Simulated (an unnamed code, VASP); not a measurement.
Sc5Al: VASP beside the unnamed code

```
CELL_PARAMETERS angstrom
0.00000 0.00000 5.06475
5.59123 0.00000 0.00000
0.00000 9.68430 0.00000
ATOMIC_POSITIONS crystal
Sc 0.00000 0.65748 0.34252
Sc 0.00000 0.15748 0.84252
Sc 0.00000 0.68504 0.00000
Sc 0.00000 0.18504 0.50000
Sc 0.00000 0.15748 0.15748
Sc 0.00000 0.65748 0.65748
Sc 0.50000 0.00000 0.33333
Sc 0.50000 0.50000 0.83333
Sc 0.50000 0.50000 0.16667
Sc 0.50000 0.00000 0.66667
Al 0.50000 0.00000 0.00000
Al 0.50000 0.50000 0.50000
```

Alike in both runs: task single point; functional PBE; k mesh 4 × 4 × 2; occupations gaussian, width 0.2 eV; no spin polarisation.

|  | VASP | unnamed code |
| --- | --- | --- |
| version | VASP 6.6.1 | unnamed code |
| potentials or method | VASP PAW PBE potentials, release 64 (Sc_sv, Al) | scalar-relativistic, plane waves, PAW |
| plane-wave cutoff (eV) | 520 | 420 |
| valence electrons in the cell | 116 | 116 |

The unnamed code gave:

```
gap on the k mesh at the Fermi level (eV)                     : none
pressure (GPa)                                                : 0.0
traceless stress, the component that is largest in VASP (GPa) : 0.06
rms of the force components (eV/Å)                            : 0.005
```

Q: What did VASP give for the same quantities?

A: gap on the k mesh at the Fermi level (eV): none; pressure (GPa): 0.1; traceless stress, the component that is largest in VASP (GPa): 0.06; rms of the force components (eV/Å): 0.005.

Atom by atom the forces differ by 0.001 eV/Å (rms over components). A gap of «none» marks a metal or a gap that the smearing closes.

How long it took:

|  | VASP | unnamed code |
| --- | --- | --- |
| wall time | not given | 3.1 s |
| run on | 1 core | 4 threads |
| processor | Intel Xeon Platinum 8488C (Sapphire Rapids) | Intel Xeon 6975P-C (Granite Rapids) |
| launch command | `mpirun -np 1 vasp_std > vasp.out` | `dft run input.yaml --threads 4 --pin off --max-ram 8192MiB --backend cpu --events-out ev --progress --plain --runs-dir out` |

Each time is that of a single run on a host shared with other jobs, which can slow it. A run may also have computed things that aren't shown. The unnamed code was a development build. These times show the scale of the cost.
